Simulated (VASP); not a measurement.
# NbTe7 (F-43m) in VASP: single point with PBE

Aim: the single point of NbTe7 with PBE.

Everything below comes from runs of VASP 6.6.1. Logs are shortened: lines on timing, memory, paths and dates and some standing lists are left out, and cuts for length are marked.

## (1) The cell of the first run

Symmetry: F-43m, No. 216, cubic system. The conventional cell has a = 10.245 Å, b = 10.245 Å, c = 10.245 Å, α = 90.00°, β = 90.00°, γ = 90.00°. Within 3.6 Å of Nb (site symmetry -43m) lie 6 Te at 2.73 Å. Te (site symmetry 2mm) has 1 Nb at 2.73 Å and 6 Te at 3.38 to 3.63 Å within 3.7 Å. Te (site symmetry -43m) has 12 Te at 3.63 Å and 4 Nb at 4.44 Å within 4.8 Å.

The cell was generated, and may not be a known phase.

## (2) Single point, PBE

The input, INCAR:

```
SYSTEM = NbTe7
PREC = Accurate
ENCUT = 500
EDIFF = 1E-6
ISMEAR = 0
SIGMA = 0.2
LREAL = .FALSE.
LASPH = .TRUE.
NELM = 120
ALGO = Normal
ISIF = 2
LWAVE = .FALSE.
LCHARG = .FALSE.
GGA = PE
NBANDS = 38
GGA_COMPAT = .FALSE.
```

The input, KPOINTS:

```
Automatic mesh
0
G
  3 3 3
  0 0 0
```

The input, POSCAR:

```
NbTe7
1.0
    0.0000000000      5.1222764268      5.1222764268
    5.1222764268      0.0000000000      5.1222764268
    5.1222764268      5.1222764268      0.0000000000
Nb Te
1 7
Direct
    0.5000000000      0.5000000000      0.5000000000
    0.2334019069      0.7665980931      0.7665980931
    0.7665980931      0.2334019069      0.2334019069
    0.7665980931      0.2334019069      0.7665980931
    0.2334019069      0.7665980931      0.2334019069
    0.7665980931      0.7665980931      0.2334019069
    0.2334019069      0.2334019069      0.7665980931
    0.2500000000      0.2500000000      0.2500000000
```

Potentials or basis: VASP PAW PBE potentials, release 64 (Nb_sv, Te).

Started as:

```console
cat potpaw_PBE.64/Nb_sv/POTCAR potpaw_PBE.64/Te/POTCAR > POTCAR
mpirun -np 1 vasp_std > vasp.out
```

OUTCAR:

```text
SYSTEM = NbTe7
   PREC = Accurate
   ENCUT = 500
   EDIFF = 1E-6
   ISMEAR = 0
   LREAL = .FALSE.
   LASPH = .TRUE.
   NELM = 120
   ISIF = 2
   GGA = PE

 ion  position               nearest neighbor table
   1  0.500  0.500  0.500-   2 2.73   3 2.73   4 2.73   5 2.73   6 2.73   7 2.73
   2  0.233  0.767  0.767-   1 2.73   4 3.38   5 3.38   6 3.38   7 3.38   8 3.63   8 3.63
   3  0.767  0.233  0.233-   1 2.73   4 3.38   5 3.38   6 3.38   7 3.38   8 3.63   8 3.63
   4  0.767  0.233  0.767-   1 2.73   2 3.38   3 3.38   6 3.38   7 3.38   8 3.63   8 3.63
   5  0.233  0.767  0.233-   1 2.73   2 3.38   3 3.38   6 3.38   7 3.38   8 3.63   8 3.63
   6  0.767  0.767  0.233-   1 2.73   2 3.38   3 3.38   4 3.38   5 3.38   8 3.63   8 3.63
   7  0.233  0.233  0.767-   1 2.73   2 3.38   3 3.38   4 3.38   5 3.38   8 3.63   8 3.63
   8  0.250  0.250  0.250-   3 3.63   4 3.63   6 3.63   2 3.63   5 3.63   6 3.63   2 3.63   4 3.63
                             7 3.63   3 3.63   5 3.63   7 3.63

  LATTYP: Found a face centered cubic cell.
 ALAT       =    10.2445528536

  Lattice vectors:

 A1 = (   0.0000000000,   5.1222764268,   5.1222764268)
 A2 = (   5.1222764268,   0.0000000000,   5.1222764268)
 A3 = (   5.1222764268,   5.1222764268,   0.0000000000)

Analysis of symmetry for initial positions (statically):
=====================================================================
 Subroutine PRICEL returns:
 Original cell was already a primitive cell.

 Routine SETGRP: Setting up the symmetry group for a
 face centered cubic supercell.

 Subroutine GETGRP returns: Found 24 space group operations
 (whereof 24 operations were pure point group operations)
 out of a pool of 48 trial point group operations.

The static configuration has the point symmetry T_d .

Analysis of symmetry for dynamics (positions and initial velocities):
=====================================================================
 Subroutine PRICEL returns:
 Original cell was already a primitive cell.

 Routine SETGRP: Setting up the symmetry group for a
 face centered cubic supercell.

 Subroutine GETGRP returns: Found 24 space group operations
 (whereof 24 operations were pure point group operations)
 out of a pool of 48 trial point group operations.

The dynamic configuration has the point symmetry T_d .

 Subroutine INISYM returns: Found 24 space group operations
 (whereof 24 operations are pure point group operations),
 and found     1 'primitive' translations

[... 89 lines left out ...]
   IBRION =     -1    ionic relax: 0-MD 1-quasi-New 2-CG
   NFREE  =      0    steps in history (QN), initial steepest desc. (CG)
   ISIF   =      2    stress and relaxation
   ISYM   =      2    0-nonsym 1-usesym 2-fastsym
   POTIM  = 0.5000    time-step for ionic-motion
   TEBEG  =    0.0;   TEEND  =   0.0 temperature during run
   PSTRESS=    0.0 pullay stress
   NELECT =      55.0000    total number of electrons
   NUPDOWN=      -1.0000    fix difference up-down
   EMIN   =  10.00;   EMAX   =-10.00  energy-range for DOS
   EFERMI =   0.00;   METHOD = LEGACY
   ISMEAR =     0;   SIGMA  =   0.20  broadening in eV -4-tet -1-fermi 0-gaus
   EFERMI_NEDOS =   21; number of points for ismear=-14 and -15
   IALGO  =     38    algorithm
   IMIX   =      4    mixing-type and parameters
     AMIX     =   0.40;   BMIX     =  1.00
     AMIX_MAG =   1.60;   BMIX_MAG =  1.00
  volume/ion in A,a.u.               =      33.60       226.74
  Fermi-wavevector in a.u.,A,eV,Ry     =   0.964694  1.823007 12.662040  0.930634
  Thomas-Fermi vector in A             =   2.094347
   LORBIT       =      0    0 simple, 1 ext, 2 COOP (PROOUT), +10 PAW based schemes
   GGA     = PE    functional components
   LHFCALC =     F    Hartree Fock is set to
   AEXX    =    0.0000 exact exchange contribution
   IVDW    =     0    specifies the selected vdW correction
   LEPSILON=     F    determine dielectric tensor
   LRPA    =     F    only Hartree local field effects (RPA)
 non-spin polarized calculation
 Gauss-broadening in eV      SIGMA  =   0.20
  energy-cutoff  :      500.00
  volume of cell :      268.79
 maximum number of plane-waves:      6863
 NGX is ok and might be reduce to    54

 number of electron      55.0000000 magnetization

 Free energy of the ion-electron system (eV)
  ---------------------------------------------------
  ext. energy  EPLUGINS =         0.00000000
  ---------------------------------------------------
  free energy    TOTEN  =       -30.41192964 eV

  energy without entropy =      -30.31174361  energy(sigma->0) =      -30.36183662

 E-fermi :   5.4943     XC(G=0):  -9.0361

 val. band max:        5.3165426985   @ k =   0.3333   0.0000   0.0000
 cond. band min:       5.5868049036   @ k =   0.3333   0.3333   0.0000
 fundamental gap:      0.2702622052
 Fermi energy:         5.4943217522

 k-point     1 :       0.0000    0.0000    0.0000
  band No.  band energies     occupation
      1     -49.6836      2.00000
      2     -25.7931      2.00000
      3     -25.7931      2.00000
      4     -25.7931      2.00000
      5      -7.2071      2.00000
      6      -5.2374      2.00000
[... 153 lines left out ...]
     37       9.5290      0.00000
     38      10.7451      0.00000

------------------------ aborting loop because EDIFF is reached ----------------------------------------

  FORCE on cell =-STRESS in cart. coord.  units (eV):
  Direction    XX          YY          ZZ          XY          YZ          ZX
  --------------------------------------------------------------------------------------
  -------------------------------------------------------------------------------------
  Total       -0.3376228     -0.3376228     -0.3376228      0.0000000      0.0000000     -0.0000000
  in kB       -2.0124416     -2.0124416     -2.0124416      0.0000000      0.0000000     -0.0000000
  external PRESSURE =      -2.0124416 kB  Pullay stress =       0.0000000 kB

 VOLUME and BASIS-vectors are now :
 -----------------------------------------------------------------------------
  energy-cutoff  :      500.00
  volume of cell :      268.79
      direct lattice vectors                 reciprocal lattice vectors
     0.000000000  5.122276427  5.122276427    -0.097612850  0.097612850  0.097612850
     5.122276427  0.000000000  5.122276427     0.097612850 -0.097612850  0.097612850
     5.122276427  5.122276427  0.000000000     0.097612850  0.097612850 -0.097612850

 POSITION                                       TOTAL-FORCE (eV/Angst)
 -----------------------------------------------------------------------------------
      5.12228      5.12228      5.12228         0.000000      0.000000      0.000000
      7.85345      5.12228      5.12228        -0.024372      0.000000      0.000000
      2.39110      5.12228      5.12228         0.024372      0.000000      0.000000
      5.12228      7.85345      5.12228         0.000000     -0.024372      0.000000
      5.12228      2.39110      5.12228         0.000000      0.024372      0.000000
      5.12228      5.12228      7.85345         0.000000      0.000000     -0.024372
      5.12228      5.12228      2.39110         0.000000      0.000000      0.024372
      2.56114      2.56114      2.56114         0.000000      0.000000      0.000000
 -----------------------------------------------------------------------------------
    total drift:                               -0.000000     -0.000000     -0.000000

  FREE ENERGIE OF THE ION-ELECTRON SYSTEM (eV)
  ---------------------------------------------------
  free  energy   TOTEN  =       -30.4119296361 eV

  energy  without entropy=      -30.3117436113  energy(sigma->0) =      -30.36183662
```

stdout:

```text
POSCAR found type information on POSCAR NbTe
 POSCAR found :  2 types and       8 ions
 scaLAPACK will be used
 LDA part: xc-table for (Slater+PW92), standard interpolation
 POSCAR, INCAR and KPOINTS ok, starting setup
 FFT: planning ... GRIDC
 FFT: planning ... GRID_SOFT
 FFT: planning ... GRID
 WAVECAR not read
 entering main loop
```

Wall time 89 s (1 thread of Intel Xeon 8481C, shared host); peak memory 0.39 GiB.

Results:

| Item | Value |
| --- | --- |
| Free energy | -30.4119 eV |
| Pressure | -0.2 GPa |
| Largest force | 0.024 eV/Å |
| Band gap on the k mesh | zero (an odd number of electrons rules out a gap without spin polarisation) |

Forces in eV/Å, atoms in the order of the input:
```
Nb   0.000  0.000  0.000
Te  -0.024  0.000  0.000
Te   0.024  0.000  0.000
Te   0.000 -0.024  0.000
Te   0.000  0.024  0.000
Te   0.000  0.000 -0.024
Te   0.000  0.000  0.024
Te   0.000  0.000  0.000
```

Caveat: spin-orbit coupling is left out, which moves the levels of the heavy elements; an odd number of electrons without spin polarisation forces a metal; a magnetic or distorted state may lie lower.

The gap in the log of VASP goes by the Fermi energy; the results here count the filled bands.